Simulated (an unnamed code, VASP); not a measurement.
# Co: VASP beside the unnamed code

```
Co
1.0
     0.00000    0.00000   -4.03091
    -3.73660   -2.15733    0.00000
     0.00000    4.31465    0.00000
Co
6
Direct
  0.75000 0.66667 0.66667
  0.75000 0.00000 0.33333
  0.75000 0.33333 0.00000
  0.25000 0.33333 0.33333
  0.25000 0.66667 0.00000
  0.25000 0.00000 0.66667
```

Alike in both runs: functional PBE; k mesh 6 × 6 × 6; occupations gaussian, width 0.1 eV; collinear spin.

The unnamed code relaxed the structure, and its values are those at the end. VASP's run is a single point on that final structure, the one shown.

|  | VASP | unnamed code |
| --- | --- | --- |
| version | VASP 6.6.1 | unnamed code |
| potentials or method | VASP PAW PBE potentials, release 64 (Co) | scalar-relativistic, plane waves, PAW |
| plane-wave cutoff (eV) | 600 | 420 |
| valence electrons in the cell | 54 | 102 |

The unnamed code gave:

* gap on the k mesh at the Fermi level (eV): none
* pressure (GPa): 0.0
* net moment per atom (μB): 1.57
* size of the moment on the site where the two differ most (μB): 1.65

Problem. Estimate VASP's values.

Solution. gap on the k mesh at the Fermi level (eV): none; pressure (GPa): -0.8; net moment per atom (μB): 1.57; size of the moment on the site where the two differ most (μB): 1.59.

Site moments also hang on the region over which each program counts them. A gap of «none» marks a metal or a gap that the smearing closes. VASP's potentials hold 54 valence electrons a cell and the unnamed code's 102, so a difference there can come from the potentials and not from the codes.

Run times:

- unnamed code: 79 s of wall time on 1 thread of an AMD EPYC 7R43 (Zen 3), started by `dft run input.yaml --threads 1 --pin off --max-ram 2560MiB --backend cpu --events-out ev --progress --plain --runs-dir out`.

Each run was timed once on a host shared with other jobs, which can slow it. The unnamed code's time covers its whole relaxation, of 4 steps. The unnamed code was a development build.
